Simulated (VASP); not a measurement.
# Nb (Fd-3m) in VASP: further runs

Nb is run at these levels: PBE; tasks: single point.

Program: VASP 6.6.1. These are calculated values, not measurements. Logs are shortened: lines on timing, memory, paths and dates and some standing lists are left out, and cuts for length are marked.

## 1. The cell of the first run

Symmetry: Fd-3m, No. 227, cubic system. The conventional cell has a = 5.828 Å, b = 5.828 Å, c = 5.828 Å, α = 90.00°, β = 90.00°, γ = 90.00°. Within 3.3 Å of Nb (site symmetry -43m) lie 4 Nb at 2.52 Å.

This isn't the form of Nb at room conditions, which is bcc.

## 2. Single point, PBE, collinear spin (24.75 Å³/atom)

Input file INCAR:

```
SYSTEM = Nb
PREC = Accurate
ENCUT = 520
EDIFF = 1E-6
ISMEAR = -1
SIGMA = 0.05
LREAL = .FALSE.
LASPH = .TRUE.
NELM = 150
ALGO = Normal
ISIF = 2
LWAVE = .FALSE.
LCHARG = .TRUE.
ISPIN = 2
MAGMOM = 1 1
LORBIT = 11
LMAXMIX = 4
GGA = PE
LELF = .TRUE.
LVHAR = .TRUE.
NBANDS = 24
```

Input file KPOINTS:

```
Automatic mesh
0
G
  15 15 15
  0 0 0
```

Input file POSCAR:

```
Nb
1.0
    0.0000000000      2.9141887553      2.9141887553
    2.9141887553      0.0000000000      2.9141887553
    2.9141887553      2.9141887553      0.0000000000
Nb
2
Direct
    0.1250000000      0.1250000000      0.1250000000
    0.8750000000      0.8750000000      0.8750000000
```

Potentials or basis: VASP PAW PBE potentials, release 64 (Nb_sv).

Started as:

```
$ cat potpaw_PBE.64/Nb_sv/POTCAR > POTCAR
$ mpirun -np 1 vasp_std > vasp.out
```

OUTCAR:

```text
SYSTEM = Nb
   PREC = Accurate
   ENCUT = 520
   EDIFF = 1E-6
   ISMEAR = -1
   LREAL = .FALSE.
   LASPH = .TRUE.
   NELM = 150
   ISIF = 2
   ISPIN = 2
   LORBIT = 11
   GGA = PE

 ion  position               nearest neighbor table
   1  0.125  0.125  0.125-   2 2.52   2 2.52   2 2.52   2 2.52
   2  0.875  0.875  0.875-   1 2.52   1 2.52   1 2.52   1 2.52

  LATTYP: Found a face centered cubic cell.
 ALAT       =     5.8283775106

  Lattice vectors:

 A1 = (   0.0000000000,   2.9141887553,   2.9141887553)
 A2 = (   2.9141887553,   0.0000000000,   2.9141887553)
 A3 = (   2.9141887553,   2.9141887553,   0.0000000000)

Analysis of symmetry for initial positions (statically):
=====================================================================
 Subroutine PRICEL returns:
 Original cell was already a primitive cell.

 Routine SETGRP: Setting up the symmetry group for a
 face centered cubic supercell.

 Subroutine GETGRP returns: Found 48 space group operations
 (whereof 12 operations were pure point group operations)
 out of a pool of 48 trial point group operations.

The static configuration has the point symmetry D_3d.
 The point group associated with its full space group is O_h .

Analysis of symmetry for dynamics (positions and initial velocities):
=====================================================================
 Subroutine PRICEL returns:
 Original cell was already a primitive cell.

 Routine SETGRP: Setting up the symmetry group for a
 face centered cubic supercell.

 Subroutine GETGRP returns: Found 48 space group operations
 (whereof 12 operations were pure point group operations)
 out of a pool of 48 trial point group operations.

The dynamic configuration has the point symmetry D_3d.
 The point group associated with its full space group is O_h .

Analysis of structural, dynamic, and magnetic symmetry:
=====================================================================
 Subroutine PRICEL returns:
 Original cell was already a primitive cell.

 Routine SETGRP: Setting up the symmetry group for a
 face centered cubic supercell.

 Subroutine GETGRP returns: Found 48 space group operations
 (whereof 12 operations were pure point group operations)
 out of a pool of 48 trial point group operations.

The overall configuration has the point symmetry D_3d.
 The point group associated with its full space group is O_h .

 Subroutine INISYM returns: Found 48 space group operations
 (whereof 12 operations are pure point group operations),
 and found     1 'primitive' translations

----------------------------------------------------------------------------------------

                                     Primitive cell

  volume of cell :      49.4975

  direct lattice vectors                    reciprocal lattice vectors
     0.000000000  2.914188755  2.914188755    -0.171574336  0.171574336  0.171574336
     2.914188755  0.000000000  2.914188755     0.171574336 -0.171574336  0.171574336
     2.914188755  2.914188755  0.000000000     0.171574336  0.171574336 -0.171574336

  length of vectors
     4.121285261  4.121285261  4.121285261     0.297175467  0.297175467  0.297175467

  position of ions in fractional coordinates (direct lattice)
     0.125000000  0.125000000  0.125000000
     0.875000000  0.875000000  0.875000000

  ion indices of the primitive-cell ions
   primitive index   ion index
                 1           1
                 2           2

----------------------------------------------------------------------------------------

 KPOINTS: Automatic mesh

Automatic generation of k-mesh.
 Grid dimensions read from file:
 generate k-points for:   15   15   15

 Generating k-lattice:

  Cartesian coordinates                     Fractional coordinates (reciprocal lattice)
    -0.011438289  0.011438289  0.011438289     0.066666667  0.000000000  0.000000000
     0.011438289 -0.011438289  0.011438289     0.000000000  0.066666667  0.000000000
     0.011438289  0.011438289 -0.011438289     0.000000000  0.000000000  0.066666667

  Length of vectors
     0.019811698  0.019811698  0.019811698

  Shift w.r.t. Gamma in fractional coordinates (k-lattice)
     0.000000000  0.000000000  0.000000000

 Subroutine IBZKPT returns following result:
 ===========================================

 Found    120 irreducible k-points:

 Following reciprocal coordinates:
            Coordinates               Weight
  0.000000  0.000000  0.000000      1.000000
  0.066667  0.000000  0.000000      8.000000
  0.133333  0.000000  0.000000      8.000000
  0.200000  0.000000  0.000000      8.000000
  0.266667  0.000000  0.000000      8.000000
  0.333333  0.000000  0.000000      8.000000
[... 16 lines left out ...]
  0.133333  0.133333  0.000000      6.000000
  0.200000  0.133333  0.000000     24.000000
 [... further k-points ...]
   k-points           NKPTS =    120   k-points in BZ     NKDIM =    120   number of bands    NBANDS=     24
   number of dos      NEDOS =    301   number of ions     NIONS =      2
   total plane-waves  NPLWV =  32768
   dimension x,y,z NGX =    32 NGY =   32 NGZ =   32
   dimension x,y,z NGXF=    64 NGYF=   64 NGZF=   64
   ions per type =               2
   NGX,Y,Z   is equivalent  to a cutoff of  12.91, 12.91, 12.91 a.u.
   NGXF,Y,Z  is equivalent  to a cutoff of  25.82, 25.82, 25.82 a.u.
 SYSTEM =  Nb
   PREC   = accura    normal or accurate (medium, high low for compatibility)
   ISTART =      0    job   : 0-new  1-cont  2-samecut
   ICHARG =      2    charge: 1-file 2-atom 10-const
   ISPIN  =      2    spin polarized calculation?
   LNONCOLLINEAR =      F non collinear calculations
   LSORBIT =      F    spin-orbit coupling
   LASPH  =      T    aspherical Exc in radial PAW
   ENCUT  =  520.0 eV  38.22 Ry    6.18 a.u.   7.66  7.66  7.66*2*pi/ulx,y,z
   NELM   =    150;   NELMIN=  2; NELMDL= -5     # of ELM steps
   EDIFF  = 0.1E-05   stopping-criterion for ELM
   LREAL  =      F    real-space projection
   EDIFFG = 0.1E-04   stopping-criterion for IOM
   NSW    =      0    number of steps for IOM
   IBRION =     -1    ionic relax: 0-MD 1-quasi-New 2-CG
   NFREE  =      0    steps in history (QN), initial steepest desc. (CG)
   ISIF   =      2    stress and relaxation
   ISYM   =      2    0-nonsym 1-usesym 2-fastsym
   POTIM  = 0.5000    time-step for ionic-motion
   TEBEG  =    0.0;   TEEND  =   0.0 temperature during run
   PSTRESS=    0.0 pullay stress
   NELECT =      26.0000    total number of electrons
   NUPDOWN=      -1.0000    fix difference up-down
   EMIN   =  10.00;   EMAX   =-10.00  energy-range for DOS
   EFERMI =   0.00;   METHOD = LEGACY
   ISMEAR =    -1;   SIGMA  =   0.05  broadening in eV -4-tet -1-fermi 0-gaus
   EFERMI_NEDOS =   21; number of points for ismear=-14 and -15
   IALGO  =     38    algorithm
   IMIX   =      4    mixing-type and parameters
     AMIX     =   0.40;   BMIX     =  1.00
     AMIX_MAG =   1.60;   BMIX_MAG =  1.00
  volume/ion in A,a.u.               =      24.75       167.01
  Fermi-wavevector in a.u.,A,eV,Ry     =   1.320905  2.496149 23.739312  1.744790
  Thomas-Fermi vector in A             =   2.450697
   LORBIT       =     11    0 simple, 1 ext, 2 COOP (PROOUT), +10 PAW based schemes
   GGA     = PE    functional components
   LHFCALC =     F    Hartree Fock is set to
   AEXX    =    0.0000 exact exchange contribution
   IVDW    =     0    specifies the selected vdW correction
   LEPSILON=     F    determine dielectric tensor
   LRPA    =     F    only Hartree local field effects (RPA)
 spin polarized calculation
  energy-cutoff  :      520.00
  volume of cell :       49.50
 maximum number of plane-waves:      1363
   NGX = 15   NGY = 15   NGZ = 15

 number of electron      26.0000002 magnetization      -0.0236634

 number of electron      26.0000002 magnetization       0.0008030

 Free energy of the ion-electron system (eV)
  ---------------------------------------------------
  ext. energy  EPLUGINS =         0.00000000
  ---------------------------------------------------
  free energy    TOTEN  =       -15.34912684 eV

  energy without entropy =      -15.32289420  energy(sigma->0) =      -15.33601052

 E-fermi :   7.1553     XC(G=0): -10.5120

 val. band max:        7.1450417894   @ k =   0.4667   0.1333   0.0000
 cond. band min:       7.1557199773   @ k =  -0.4667   0.3333   0.0667
 fundamental gap:      0.0106781880
 Fermi energy:         7.1553142356

 spin component 1

 k-point     1 :       0.0000    0.0000    0.0000
  band No.  band energies     occupation
      1     -47.3780      1.00000
      2     -46.5945      1.00000
      3     -23.8011      1.00000
      4     -23.8011      1.00000
      5     -23.8011      1.00000
      6     -22.5661      1.00000
[... 16 lines left out ...]
     23      18.6600      0.00000
     24      19.2665      0.00000

 k-point     2 :       0.0667    0.0000    0.0000
  band No.  band energies     occupation
      1     -47.3719      1.00000
      2     -46.6012      1.00000
      3     -23.8083      1.00000
      4     -23.8083      1.00000
      5     -23.8010      1.00000
      6     -22.5660      1.00000
[... 16 lines left out ...]
     23      19.2165      0.00000
     24      19.3867      0.00000

 k-point     3 :       0.1333    0.0000    0.0000
  band No.  band energies     occupation
      1     -47.3539      1.00000
      2     -46.6206      1.00000
      3     -23.8283      1.00000
      4     -23.8283      1.00000
      5     -23.8009      1.00000
      6     -22.5656      1.00000
[... 16 lines left out ...]
     23      18.9457      0.00000
     24      19.9495      0.00000
[... 514 lines left out ...]
 k-point    23 :       0.1333    0.1333    0.0000
  band No.  band energies     occupation
      1     -47.3454      1.00000
      2     -46.6297      1.00000
      3     -23.8605      1.00000
      4     -23.8605      1.00000
      5     -23.7476      1.00000
      6     -22.6228      1.00000
[... 16 lines left out ...]
     23      19.7995      0.00000
     24      20.2019      0.00000

 k-point    24 :       0.2000    0.1333    0.0000
  band No.  band energies     occupation
      1     -47.3239      1.00000
      2     -46.6529      1.00000
      3     -23.8901      1.00000
      4     -23.8898      1.00000
      5     -23.7240      1.00000
      6     -22.6470      1.00000
[... 16 lines left out ...]
     23      19.4309      0.00000
     24      19.9221      0.00000

 [... further k-points ...]

 spin component 2

 k-point     1 :       0.0000    0.0000    0.0000
  band No.  band energies     occupation
      1     -47.3780      1.00000
      2     -46.5945      1.00000
      3     -23.8009      1.00000
      4     -23.8009      1.00000
      5     -23.8009      1.00000
      6     -22.5659      1.00000
[... 16 lines left out ...]
     23      18.6600      0.00000
     24      19.2663      0.00000

 k-point     2 :       0.0667    0.0000    0.0000
  band No.  band energies     occupation
      1     -47.3718      1.00000
      2     -46.6011      1.00000
      3     -23.8081      1.00000
      4     -23.8081      1.00000
      5     -23.8008      1.00000
      6     -22.5659      1.00000
[... 16 lines left out ...]
     23      19.2164      0.00000
     24      19.3864      0.00000

 k-point     3 :       0.1333    0.0000    0.0000
  band No.  band energies     occupation
      1     -47.3538      1.00000
      2     -46.6206      1.00000
      3     -23.8281      1.00000
      4     -23.8281      1.00000
      5     -23.8007      1.00000
      6     -22.5654      1.00000
[... 16 lines left out ...]
     23      18.9457      0.00000
     24      19.9495      0.00000
[... 514 lines left out ...]
 k-point    23 :       0.1333    0.1333    0.0000
  band No.  band energies     occupation
      1     -47.3454      1.00000
      2     -46.6297      1.00000
      3     -23.8603      1.00000
      4     -23.8603      1.00000
      5     -23.7475      1.00000
      6     -22.6227      1.00000
[... 16 lines left out ...]
     23      19.8031      0.00000
     24      20.2023      0.00000

 k-point    24 :       0.2000    0.1333    0.0000
  band No.  band energies     occupation
      1     -47.3238      1.00000
      2     -46.6529      1.00000
      3     -23.8899      1.00000
      4     -23.8896      1.00000
      5     -23.7238      1.00000
      6     -22.6469      1.00000
[... 16 lines left out ...]
     23      19.4309      0.00000
     24      20.0061      0.00000

 [... further k-points ...]

------------------------ aborting loop because EDIFF is reached ----------------------------------------

  FORCE on cell =-STRESS in cart. coord.  units (eV):
  Direction    XX          YY          ZZ          XY          YZ          ZX
  --------------------------------------------------------------------------------------
  -------------------------------------------------------------------------------------
  Total        0.8936013      0.8936013      0.8936013      0.0000000      0.0000000      0.0000000
  in kB       28.9248639     28.9248639     28.9248639      0.0000000      0.0000000      0.0000000
  external PRESSURE =      28.9248639 kB  Pullay stress =       0.0000000 kB

 VOLUME and BASIS-vectors are now :
 -----------------------------------------------------------------------------
  energy-cutoff  :      520.00
  volume of cell :       49.50
      direct lattice vectors                 reciprocal lattice vectors
     0.000000000  2.914188755  2.914188755    -0.171574336  0.171574336  0.171574336
     2.914188755  0.000000000  2.914188755     0.171574336 -0.171574336  0.171574336
     2.914188755  2.914188755  0.000000000     0.171574336  0.171574336 -0.171574336

 POSITION                                       TOTAL-FORCE (eV/Angst)
 -----------------------------------------------------------------------------------
      0.72855      0.72855      0.72855        -0.000000     -0.000000      0.000000
      5.09983      5.09983      5.09983         0.000000      0.000000     -0.000000
 -----------------------------------------------------------------------------------
    total drift:                                0.000000      0.000000     -0.000000

  FREE ENERGIE OF THE ION-ELECTRON SYSTEM (eV)
  ---------------------------------------------------
  free  energy   TOTEN  =       -15.3491268370 eV

  energy  without entropy=      -15.3228941989  energy(sigma->0) =      -15.33601052

 total charge

# of ion       s       p       d       tot
------------------------------------------
    1        2.252   5.903   2.866  11.021
    2        2.252   5.903   2.866  11.021
--------------------------------------------------
tot          4.504  11.805   5.733  22.042

 magnetization (x)

# of ion       s       p       d       tot
------------------------------------------
    1        0.000   0.000   0.000   0.000
    2        0.000   0.000   0.000   0.000
--------------------------------------------------
tot          0.000   0.000   0.000   0.000
```

Wall time 5.4 min (1 thread of Intel Xeon 6975P-C (Granite Rapids), shared host); peak memory 0.33 GiB.

Results:

| Property | Result |
| --- | --- |
| Free energy | -15.3491 eV |
| Pressure | 2.9 GPa |
| Band gap on the k mesh | zero (filled and empty bands overlap) |
| Net moment | 0.00 μB per cell |
| Valence electrons inside the program's atomic spheres | Nb 11.02 |

## 3. Single point, PBE, collinear spin (25.78 Å³/atom)

This run uses another cell than the first one, of 25.78 Å³/atom.

Changes to INCAR since step 2:

```diff
@@ -3,3 +3,3 @@
 ENCUT = 520
-EDIFF = 1E-6
+EDIFF = 1E-7
 ISMEAR = -1
```

Input file KPOINTS:

```
regular mesh
0
G
  15 15 15
  0 0 0
```

Input file POSCAR:

```
Nb
1.0
    0.0000000000      2.9541141105      2.9541141105
    2.9541141105      0.0000000000      2.9541141105
    2.9541141105      2.9541141105      0.0000000000
Nb
2
Direct
    0.1250000000      0.1250000000      0.1250000000
    0.8750000000      0.8750000000      0.8750000000
```

Potentials or basis: VASP PAW PBE potentials, release 64 (Nb_sv).

Started as:

```
$ cat potpaw_PBE.64/Nb_sv/POTCAR > POTCAR
$ mpirun -np 1 vasp_std > vasp.out
```

It took 4.8 min on 1 thread of Intel Xeon 6975P-C (Granite Rapids), shared host; peak memory 0.34 GiB.

Results (log left out):

| Item | Value |
| --- | --- |
| Free energy | -15.3678 eV |
| Pressure | -0.1 GPa |
| Band gap on the k mesh | zero (filled and empty bands overlap) |
| Net moment | 0.00 μB per cell |
| Valence electrons inside the program's atomic spheres | Nb 10.97 |

Levels at points of the mesh, in eV from the Fermi level:
Spin up:
| k point | band 9 | band 10 | band 11 | band 12 | band 13 | band 14 | band 15 | band 16 | band 17 | band 18 |
| --- | --- | --- | --- | --- | --- | --- | --- | --- | --- | --- |
| (0.00, 0.00, 0.00) | -4.43 | -1.44 | -1.44 | -0.54 | -0.54 | -0.54 | 1.90 | 1.90 | 1.90 | 5.22 |
Spin down:
```tsv
k point	band 10	band 11	band 12	band 13	band 14	band 15	band 16	band 17
(0.00, 0.00, 0.00)	-1.44	-1.44	-0.54	-0.54	-0.54	1.90	1.90	1.90
```
